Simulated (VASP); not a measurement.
# Ga3B2As (P3m1) in VASP: a series of runs

The runs below take Ga3B2As through single point, relaxation of cell and atoms, with PBE.

Program: VASP 6.6.1. These are calculated values, not measurements. Logs are shortened: lines on timing, memory, paths and dates and some standing lists are left out, and cuts for length are marked.

### Step 1. The cell of the first run

Symmetry: P3m1, No. 156, trigonal system. The conventional cell has a = 3.037 Å, b = 3.037 Å, c = 11.110 Å, α = 90.00°, β = 90.00°, γ = 120.00°. Ga (site symmetry 3m) has 1 As at 2.82 Å and 9 Ga at 2.95 to 3.04 Å within 3.7 Å. Within 3.3 Å of Ga (site symmetry 3m) lie 6 B at 2.50 to 2.53 Å and 3 As at 2.86 Å and 6 Ga at 3.04 Å. Ga (site symmetry 3m) has 6 B at 2.53 to 2.56 Å and 9 Ga at 2.95 to 3.04 Å within 3.3 Å. B (site symmetry 3m) has 3 B at 1.75 Å within 2.3 Å. Within 2.3 Å of B (site symmetry 3m) lie 3 B at 1.75 Å. Within 3.7 Å of As (site symmetry 3m) lie 4 Ga at 2.82 to 2.86 Å and 6 As at 3.04 Å.

### Step 2. Single point, PBE

File INCAR:

```
  ALGO = Normal
  EDIFF = 1E-6
  ENCUT = 520
  GGA = PE
  ISIF = 2
  ISMEAR = 0
  LASPH = T
  LCHARG = F
  LREAL = F
  LWAVE = F
  NBANDS = 34
  NELM = 80
  PREC = Accurate
  SIGMA = 0.2
```

File KPOINTS:

```
k-points
0
Gamma
  6 6 2
```

File POSCAR:

```
Ga3B2As
1.0
    3.0373277162      0.0000000000      0.0000000000
   -1.5186638581      2.6304029618      0.0000000000
    0.0000000000      0.0000000000     11.1101724730
Ga B As
3 2 1
Direct
    0.3333333333      0.6666666667      0.6052886441
    0.0000000000      0.0000000000      0.1478837869
    0.0000000000      0.0000000000      0.8191854997
    0.3333333333      0.6666666667     -0.0163850678
    0.6666666667      0.3333333333     -0.0124445065
    0.3333333333      0.6666666667      0.3514716436
```

Potentials or basis: VASP PAW PBE potentials, release 64 (Ga_d, B, As).

Command:

```
$ cat potpaw_PBE.64/Ga_d/POTCAR potpaw_PBE.64/B/POTCAR potpaw_PBE.64/As/POTCAR > POTCAR
$ mpirun -np 1 vasp_std > vasp.out
```

OUTCAR:

```text
EDIFF = 1E-6
   ENCUT = 520
   GGA = PE
   ISIF = 2
   ISMEAR = 0
   LASPH = T
   LREAL = F
   NELM = 80
   PREC = Accurate

 ion  position               nearest neighbor table
   1  0.333  0.667  0.605-   6 2.82
   2  0.000  0.000  0.148-   5 2.50   5 2.50   5 2.50   4 2.53   4 2.53   4 2.53   6 2.86   6 2.86
                             6 2.86
   3  0.000  0.000  0.819-   4 2.53   4 2.53   4 2.53
   4  0.333  0.667  0.984-   5 1.75   5 1.75   5 1.75   2 2.53   2 2.53   2 2.53   3 2.53   3 2.53
                             3 2.53
   5  0.667  0.333  0.988-   4 1.75   4 1.75   4 1.75   2 2.50   2 2.50   2 2.50
   6  0.333  0.667  0.351-   1 2.82   2 2.86   2 2.86   2 2.86

  LATTYP: Found a hexagonal cell.
 ALAT       =     3.0373277162
 C/A-ratio  =     3.6578774209

  Lattice vectors:

 A1 = (   3.0373277162,   0.0000000000,   0.0000000000)
 A2 = (  -1.5186638581,   2.6304029618,   0.0000000000)
 A3 = (   0.0000000000,   0.0000000000,  11.1101724730)

Analysis of symmetry for initial positions (statically):
=====================================================================
 Subroutine PRICEL returns:
 Original cell was already a primitive cell.

 Routine SETGRP: Setting up the symmetry group for a
 hexagonal supercell.

 Subroutine GETGRP returns: Found  6 space group operations
 (whereof  6 operations were pure point group operations)
 out of a pool of 24 trial point group operations.

The static configuration has the point symmetry C_3v.

Analysis of symmetry for dynamics (positions and initial velocities):
=====================================================================
 Subroutine PRICEL returns:
 Original cell was already a primitive cell.

 Routine SETGRP: Setting up the symmetry group for a
 hexagonal supercell.

 Subroutine GETGRP returns: Found  6 space group operations
 (whereof  6 operations were pure point group operations)
 out of a pool of 24 trial point group operations.

The dynamic configuration has the point symmetry C_3v.

 Subroutine INISYM returns: Found  6 space group operations
 (whereof  6 operations are pure point group operations),
 and found     1 'primitive' translations

----------------------------------------------------------------------------------------

                                     Primitive cell

  volume of cell :      88.7636

  direct lattice vectors                    reciprocal lattice vectors
     3.037327716  0.000000000  0.000000000     0.329236781  0.190084944  0.000000000
    -1.518663858  2.630402962  0.000000000     0.000000000  0.380169888  0.000000000
     0.000000000  0.000000000 11.110172473     0.000000000  0.000000000  0.090007604

  length of vectors
     3.037327716  3.037327716 11.110172473     0.380169888  0.380169888  0.090007604

  position of ions in fractional coordinates (direct lattice)
     0.333333333  0.666666667  0.605288644
     0.000000000  0.000000000  0.147883787
     0.000000000  0.000000000  0.819185500
     0.333333333  0.666666667  0.983614932
     0.666666667  0.333333333  0.987555493
     0.333333333  0.666666667  0.351471644

  ion indices of the primitive-cell ions
   primitive index   ion index
                 1           1
                 2           2
                 3           3
                 4           4
                 5           5
                 6           6

----------------------------------------------------------------------------------------

 KPOINTS: k-points

Automatic generation of k-mesh.
 Grid dimensions read from file:
 generate k-points for:    6    6    2

 Generating k-lattice:

  Cartesian coordinates                     Fractional coordinates (reciprocal lattice)
     0.054872797  0.031680824  0.000000000     0.166666667 -0.000000000  0.000000000
     0.000000000  0.063361648  0.000000000     0.000000000  0.166666667  0.000000000
     0.000000000  0.000000000  0.045003802     0.000000000  0.000000000  0.500000000

  Length of vectors
     0.063361648  0.063361648  0.045003802

  Shift w.r.t. Gamma in fractional coordinates (k-lattice)
     0.000000000  0.000000000  0.000000000

 Subroutine IBZKPT returns following result:
 ===========================================

 Found     14 irreducible k-points:

 Following reciprocal coordinates:
            Coordinates               Weight
  0.000000  0.000000  0.000000      1.000000
  0.166667 -0.000000  0.000000      6.000000
  0.333333  0.000000  0.000000      6.000000
  0.500000  0.000000  0.000000      3.000000
  0.166667  0.166667  0.000000      6.000000
  0.333333  0.166667  0.000000     12.000000
  0.333333  0.333333  0.000000      2.000000
  0.000000  0.000000  0.500000      1.000000
  0.166667 -0.000000  0.500000      6.000000
  0.333333  0.000000  0.500000      6.000000
  0.500000  0.000000  0.500000      3.000000
  0.166667  0.166667  0.500000      6.000000
  0.333333  0.166667  0.500000     12.000000
  0.333333  0.333333  0.500000      2.000000
   k-points           NKPTS =     14   k-points in BZ     NKDIM =     14   number of bands    NBANDS=     34
   number of dos      NEDOS =    301   number of ions     NIONS =      6
   total plane-waves  NPLWV =  48384
   dimension x,y,z NGX =    24 NGY =   24 NGZ =   84
   dimension x,y,z NGXF=    48 NGYF=   48 NGZF=  168
   ions per type =               3   2   1
   NGX,Y,Z   is equivalent  to a cutoff of  13.14, 13.14, 12.57 a.u.
   NGXF,Y,Z  is equivalent  to a cutoff of  26.27, 26.27, 25.14 a.u.
 SYSTEM =  unknown system
   PREC   = accura    normal or accurate (medium, high low for compatibility)
   ISTART =      0    job   : 0-new  1-cont  2-samecut
   ICHARG =      2    charge: 1-file 2-atom 10-const
   ISPIN  =      1    spin polarized calculation?
   LNONCOLLINEAR =      F non collinear calculations
   LSORBIT =      F    spin-orbit coupling
   LASPH  =      T    aspherical Exc in radial PAW
   ENCUT  =  520.0 eV  38.22 Ry    6.18 a.u.   5.65  5.65 20.66*2*pi/ulx,y,z
   NELM   =     80;   NELMIN=  2; NELMDL= -5     # of ELM steps
   EDIFF  = 0.1E-05   stopping-criterion for ELM
   LREAL  =      F    real-space projection
   EDIFFG = 0.1E-04   stopping-criterion for IOM
   NSW    =      0    number of steps for IOM
   IBRION =     -1    ionic relax: 0-MD 1-quasi-New 2-CG
   NFREE  =      0    steps in history (QN), initial steepest desc. (CG)
   ISIF   =      2    stress and relaxation
   ISYM   =      2    0-nonsym 1-usesym 2-fastsym
   POTIM  = 0.5000    time-step for ionic-motion
   TEBEG  =    0.0;   TEEND  =   0.0 temperature during run
   PSTRESS=    0.0 pullay stress
   NELECT =      50.0000    total number of electrons
   NUPDOWN=      -1.0000    fix difference up-down
   EMIN   =  10.00;   EMAX   =-10.00  energy-range for DOS
   EFERMI =   0.00;   METHOD = LEGACY
   ISMEAR =     0;   SIGMA  =   0.20  broadening in eV -4-tet -1-fermi 0-gaus
   EFERMI_NEDOS =   21; number of points for ismear=-14 and -15
   IALGO  =     38    algorithm
   IMIX   =      4    mixing-type and parameters
     AMIX     =   0.40;   BMIX     =  1.00
     AMIX_MAG =   1.60;   BMIX_MAG =  1.00
  volume/ion in A,a.u.               =      14.79        99.83
  Fermi-wavevector in a.u.,A,eV,Ry     =   1.352031  2.554968 24.871277  1.827987
  Thomas-Fermi vector in A             =   2.479403
   LORBIT       =      0    0 simple, 1 ext, 2 COOP (PROOUT), +10 PAW based schemes
   GGA     = PE    functional components
   LHFCALC =     F    Hartree Fock is set to
   AEXX    =    0.0000 exact exchange contribution
   IVDW    =     0    specifies the selected vdW correction
   LEPSILON=     F    determine dielectric tensor
   LRPA    =     F    only Hartree local field effects (RPA)
 non-spin polarized calculation
 Gauss-broadening in eV      SIGMA  =   0.20
  energy-cutoff  :      520.00
  volume of cell :       88.76
 maximum number of plane-waves:      2406
 NGX is ok and might be reduce to    24
   NGX = 11   NGY = 11   NGZ = 41

 number of electron      49.9999976 magnetization

 Free energy of the ion-electron system (eV)
  ---------------------------------------------------
  ext. energy  EPLUGINS =         0.00000000
  ---------------------------------------------------
  free energy    TOTEN  =       -25.26787002 eV

  energy without entropy =      -25.21571850  energy(sigma->0) =      -25.24179426

 E-fermi :   5.8399     XC(G=0): -11.1432

 val. band max:        5.7712521771   @ k =   0.3333   0.1667   0.0000
 cond. band min:       5.8823326442   @ k =   0.5000   0.0000   0.5000
 fundamental gap:      0.1110804671
 Fermi energy:         5.8399170984

 k-point     1 :       0.0000    0.0000    0.0000
  band No.  band energies     occupation
      1      -9.1198      2.00000
      2      -9.0732      2.00000
      3      -9.0629      2.00000
      4      -9.0629      2.00000
      5      -9.0559      2.00000
      6      -9.0559      2.00000
[... 26 lines left out ...]
     33      15.5200      0.00000
     34      15.5201      0.00000

 k-point     2 :       0.1667   -0.0000    0.0000
  band No.  band energies     occupation
      1      -9.1012      2.00000
      2      -9.0850      2.00000
      3      -9.0726      2.00000
      4      -9.0354      2.00000
      5      -9.0166      2.00000
      6      -9.0127      2.00000
[... 26 lines left out ...]
     33      13.7862      0.00000
     34      14.0660      0.00000

 k-point     3 :       0.3333    0.0000    0.0000
  band No.  band energies     occupation
      1      -9.1469      2.00000
      2      -9.1356      2.00000
      3      -9.1262      2.00000
      4      -9.0622      2.00000
      5      -9.0100      2.00000
      6      -8.9793      2.00000
[... 26 lines left out ...]
     33      12.7421      0.00000
     34      13.4815      0.00000
[... 334 lines left out ...]
 k-point    13 :       0.3333    0.1667    0.5000
  band No.  band energies     occupation
      1      -9.1431      2.00000
      2      -9.1110      2.00000
      3      -9.1048      2.00000
      4      -9.0769      2.00000
      5      -9.0196      2.00000
      6      -8.9968      2.00000
[... 26 lines left out ...]
     33      11.6816      0.00000
     34      12.2974      0.00000

 k-point    14 :       0.3333    0.3333    0.5000
  band No.  band energies     occupation
      1      -9.0977      2.00000
      2      -9.0968      2.00000
      3      -9.0487      2.00000
      4      -9.0472      2.00000
      5      -9.0088      2.00000
      6      -9.0053      2.00000
[... 26 lines left out ...]
     33      10.2549      0.00000
     34      12.7994      0.00000

------------------------ aborting loop because EDIFF is reached ----------------------------------------

  FORCE on cell =-STRESS in cart. coord.  units (eV):
  Direction    XX          YY          ZZ          XY          YZ          ZX
  --------------------------------------------------------------------------------------
  -------------------------------------------------------------------------------------
  Total        0.1636514      0.1636514      0.1451357      0.0000000      0.0000000      0.0000000
  in kB        2.9538984      2.9538984      2.6196907      0.0000000      0.0000000      0.0000000
  external PRESSURE =       2.8424958 kB  Pullay stress =       0.0000000 kB

 VOLUME and BASIS-vectors are now :
 -----------------------------------------------------------------------------
  energy-cutoff  :      520.00
  volume of cell :       88.76
      direct lattice vectors                 reciprocal lattice vectors
     3.037327716  0.000000000  0.000000000     0.329236781  0.190084944  0.000000000
    -1.518663858  2.630402962  0.000000000     0.000000000  0.380169888  0.000000000
     0.000000000  0.000000000 11.110172473     0.000000000  0.000000000  0.090007604

 POSITION                                       TOTAL-FORCE (eV/Angst)
 -----------------------------------------------------------------------------------
     -0.00000      1.75360      6.72486        -0.000000      0.000000      0.024405
      0.00000      0.00000      1.64301         0.000000     -0.000000      0.019213
      0.00000      0.00000      9.10129        -0.000000      0.000000      0.019349
     -0.00000      1.75360     10.92813         0.000000      0.000000     -0.044282
      1.51866      0.87680     10.97191        -0.000000      0.000000      0.027040
     -0.00000      1.75360      3.90491        -0.000000      0.000000     -0.045725
 -----------------------------------------------------------------------------------
    total drift:                                0.000000     -0.000000     -0.000258

  FREE ENERGIE OF THE ION-ELECTRON SYSTEM (eV)
  ---------------------------------------------------
  free  energy   TOTEN  =       -25.2678700233 eV

  energy  without entropy=      -25.2157185038  energy(sigma->0) =      -25.24179426
```

It took 21 s on 1 thread of Intel Xeon 6975P-C (Granite Rapids), shared host; peak memory 0.21 GiB.

Results:

| Property | Result |
| --- | --- |
| Free energy | -25.2679 eV |
| Pressure | 0.3 GPa |
| Largest force | 0.046 eV/Å |
| Band gap on the k mesh | zero (bands 25 and 26 overlap by 5.92 eV) |

Forces on the atoms (eV/Å):
```
Ga   0.000  0.000  0.024
Ga   0.000  0.000  0.019
Ga   0.000  0.000  0.019
B    0.000  0.000 -0.044
B    0.000  0.000  0.027
As   0.000  0.000 -0.046
```

Levels at points of the mesh, in eV from the Fermi level:
```tsv
k point	band 22	band 23	band 24	band 25	band 26	band 27
(0.00, 0.00, 0.00)	-0.85	0.15	0.15	4.82	4.82	5.14
(0.50, 0.00, 0.00)	-3.02	-2.63	-2.42	-1.98	-0.58	2.01
(0.00, 0.00, 0.50)	0.15	0.15	1.65	2.64	4.83	4.83
(0.50, 0.00, 0.50)	-3.91	-2.78	-2.63	-0.57	0.04	0.55
```

Caveat: the k points lie up to 0.40 Å⁻¹ apart, too coarse for converged energies and pressures of a metal.

### Step 3. Relaxation of cell and atoms, PBE

This run uses another cell than the first one, of 15.12 Å³/atom.

File INCAR:

```
SYSTEM = Ga3B2As
PREC = Accurate ; ENCUT = 600
EDIFF = 1E-6 ; ISMEAR = 0
SIGMA = 0.2 ; LREAL = .False.
LASPH = .True. ; NELM = 80
ALGO = Normal ; ISIF = 3
LWAVE = .False. ; LCHARG = .False.
GGA = PE ; IBRION = 2
NSW = 36 ; EDIFFG = -0.08
```

File KPOINTS:

```
Automatic mesh
0
Gamma
  6 6 2
  0 0 0
```

File POSCAR:

```
Ga3B2As
1.0
    3.1000000000      0.0000000000      0.0000000000
   -1.5500000000      2.6846787500      0.0000000000
    0.0000000000      0.0000000000     10.9000000000
Ga B As
3 2 1
Direct
    0.3333333300      0.6666666700      0.5600000000
    0.0000000000      0.0000000000      0.1650000000
    0.0000000000      0.0000000000      0.8300000000
    0.3333333300      0.6666666700      0.0000000000
    0.6666666700      0.3333333300      0.0000000000
    0.3333333300      0.6666666700      0.3400000000
```

Potentials or basis: VASP PAW PBE potentials, release 64 (Ga_d, B, As).

Command:

```
$ cat potpaw_PBE.64/Ga_d/POTCAR potpaw_PBE.64/B/POTCAR potpaw_PBE.64/As/POTCAR > POTCAR
$ mpirun -np 1 vasp_std > vasp.out
```

Run time: 8.4 min. Hardware: 1 thread of Intel Xeon 6975P-C (Granite Rapids), shared host; peak memory 0.28 GiB.

The run converged. Its results:

- Free energy: -25.2682 eV
- Relaxed volume: 14.78 Å³/atom
- Relaxed cell: a = 3.038 Å, b = 3.038 Å, c = 11.094 Å, α = 90.00°, β = 90.00°, γ = 120.00°
- Space group after relaxing (to 0.1 Å): P3m1 (No. 156)
- Energy gained by relaxing: 93.8 meV/atom
- Ionic steps: 26
- Pressure after relaxing: 0.2 GPa
- Largest force after relaxing: 0.075 eV/Å
- Band gap on the k mesh: zero (bands 25 and 26 overlap by 5.96 eV)

Forces on the atoms (eV/Å):
```
Ga   0.000  0.000 -0.009
Ga   0.000  0.000 -0.003
Ga   0.000  0.000  0.068
B    0.000  0.000  0.015
B    0.000  0.000  0.005
As   0.000  0.000 -0.075
```

Stress tensor (GPa, compression positive):
```
0.23 0.00 0.00
0.00 0.23 0.00
0.00 0.00 0.05
```

The path:
| step | energy change (eV) | largest force (eV/Å) | pressure (GPa) | volume (Å³) |
| --- | --- | --- | --- | --- |
| 1 | 0.0000 | 1.4679 | 2.00 | 90.72 |
| 2 | -0.2880 | 1.0421 | -0.41 | 93.15 |
| 3 | -0.3679 | 0.4774 | -2.76 | 97.01 |
| 4 | -0.3943 | 0.7102 | -2.23 | 95.76 |
| 5 | -0.4379 | 0.2350 | 0.10 | 92.77 |
| 6 | -0.4383 | 0.2512 | -0.15 | 93.01 |
| 7 | -0.4579 | 0.1852 | -0.03 | 92.41 |
| 8 | -0.4610 | 0.1592 | 0.07 | 92.02 |
| 9 | -0.4668 | 0.1745 | -0.06 | 91.99 |
| 10 | -0.4811 | 0.2225 | -0.46 | 91.89 |
| 11 | -0.4977 | 0.3125 | -1.16 | 91.69 |
| 12 | -0.4884 | 0.4328 | -1.99 | 91.27 |
| 13 | -0.5002 | 0.3581 | -1.51 | 91.54 |
| 14 | -0.5030 | 0.3597 | -1.41 | 91.37 |
| 15 | -0.5106 | 0.3626 | -1.12 | 90.84 |
| 16 | -0.5214 | 0.3576 | -0.55 | 89.80 |
| 17 | -0.5197 | 0.3003 | 0.92 | 87.73 |
| 18 | -0.5249 | 0.3410 | 0.08 | 88.91 |
| 19 | -0.5291 | 0.3284 | 0.04 | 88.88 |
| 20 | -0.5400 | 0.2825 | -0.04 | 88.82 |
| 21 | -0.5531 | 0.1619 | -0.14 | 88.69 |
| 22 | -0.5371 | 0.3610 | 0.09 | 88.41 |
| 23 | -0.5546 | 0.1808 | -0.12 | 88.63 |
| 24 | -0.5579 | 0.1465 | 0.15 | 88.46 |
| 25 | -0.5602 | 0.0954 | 0.56 | 88.22 |
| 26 | -0.5627 | 0.0749 | 0.17 | 88.67 |

Final structure:
```
Ga B As
1.0
     3.03791    0.00000    0.00000
    -1.51896    2.63091    0.00000
     0.00000    0.00000   11.09419
Ga B As
3 2 1
Direct
  0.33333 0.66667 0.60685
  0.00000 0.00000 0.14834
  0.00000 0.00000 0.81827
  0.33333 0.66667 0.98160
  0.66667 0.33333 0.98647
  0.33333 0.66667 0.35346
```

Levels at points of the mesh, in eV from the Fermi level:
| k point | band 20 | band 21 | band 22 | band 23 | band 24 | band 25 | band 26 | band 27 | band 28 | band 29 |
| --- | --- | --- | --- | --- | --- | --- | --- | --- | --- | --- |
| (0.00, 0.00, 0.00) | -6.70 | -2.26 | -0.87 | 0.17 | 0.17 | 4.84 | 4.84 | 5.20 | 5.78 | 5.78 |
| (0.50, 0.00, 0.00) | -5.15 | -4.44 | -3.01 | -2.60 | -2.44 | -2.00 | -0.56 | 2.03 | 2.45 | 2.85 |
| (0.00, 0.00, 0.50) | -5.01 | -4.50 | 0.17 | 0.17 | 1.63 | 2.71 | 4.84 | 4.84 | 5.78 | 5.78 |
| (0.50, 0.00, 0.50) | -4.79 | -4.28 | -3.91 | -2.81 | -2.60 | -0.56 | 0.05 | 0.57 | 2.03 | 2.16 |

Caveat: the k points lie up to 0.40 Å⁻¹ apart in the final cell, too coarse for converged energies and pressures of a metal; the relaxation stopped at a loose force limit of 0.08 eV/Å, so its end isn't a converged minimum.

[end of part 1 of 2]

The gap in the log of VASP goes by the Fermi energy; the results here count the filled bands.